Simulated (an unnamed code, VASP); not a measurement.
One calculation of BP, two programs

Contents of POSCAR:

```
BP
1.0
    0.0000000000      2.2396100060      2.2396100060
    2.2396100060      0.0000000000      2.2396100060
    2.2396100060      2.2396100060      0.0000000000
B P
1 1
Direct
    0.0000000000      0.0000000000      0.0000000000
    0.2500000000      0.2500000000      0.2500000000
```

File INCAR.step1:

```
SYSTEM = BP
ALGO = Normal ; EDIFF = 1E-5
ENCUT = 520 ; GGA = PE
ISIF = 2 ; ISMEAR = 0
LASPH = .True. ; LREAL = .False.
LWAVE = .True. ; NBANDS = 11
NELM = 60 ; PREC = Accurate
SIGMA = 0.02
```

The input INCAR.step2:

```
SYSTEM = BP
ALGO = Normal ; EDIFF = 1E-6
ENCUT = 520 ; GGA = PE
HFSCREEN = 0.2079 ; ISIF = 2
ISMEAR = 0 ; ISTART = 1
LASPH = .True. ; LCHARG = .True.
LELF = .True. ; LHFCALC = .True.
LREAL = .False. ; LVHAR = .True.
LWAVE = .False. ; NBANDS = 11
NELM = 60 ; PREC = Accurate
PRECFOCK = Normal ; SIGMA = 0.02
```

The input KPOINTS:

```
k-points
0
Gamma
  6 6 6
  0 0 0
```

Input for the unnamed code:

```yaml
crystal:
  lattice:
    - [0.0, 2.239610006, 2.239610006]
    - [2.239610006, 0.0, 2.239610006]
    - [2.239610006, 2.239610006, 0.0]
  atoms:
    - { symbol: B, position: [0.0, 0.0, 0.0] }
    - { symbol: P, position: [0.25, 0.25, 0.25] }
basis:
  ecutwfc: 420
kpoints:
  mp_grid: { grid: [6, 6, 6] }
hamiltonian:
  xc: hse06
scf:
  occupations: { method: gaussian, width: 0.02 }
output:
  forces: true
  stress: true
  eigenvalues: true
```

Alike in both runs: task single point; functional HSE06; k mesh 6 × 6 × 6; occupations gaussian, width 0.02 eV; no spin polarisation.

|  | VASP | unnamed code |
| --- | --- | --- |
| version | VASP 6.6.1 | unnamed code |
| potentials or method | VASP PAW PBE potentials, release 64 (B, P) | scalar-relativistic, plane waves, PAW |
| plane-wave cutoff (eV) | 520 | 420 |
| valence electrons in the cell | 8 | 8 |

```csv
,VASP,unnamed code,unnamed code less VASP
gap on the k mesh at the Fermi level (eV),1.98,1.99,+0.005
least direct gap on the mesh (eV),4.40,4.41,+0.007
pressure (GPa),5.0,5.6,+0.63
```

The unnamed code's warnings: stress exchange threshold loose, stress scf threshold loose.

How long it took:

|  | unnamed code | VASP |
| --- | --- | --- |
| wall time | 2.7 s | not given |
| run on | 4 threads | 1 core |
| processor | Arm Neoverse V2 | AMD EPYC 7R43 (Zen 3) |
| launch command | `dft run input.yaml --threads 4 --pin off --max-ram 10240MiB --backend cpu --events-out ev --progress --plain --runs-dir out` | `mpirun -np 1 vasp_std > vasp.out` |

Each time is that of a single run on a host shared with other jobs, which can slow it. A run may also have computed things that aren't shown. The unnamed code was a development build.
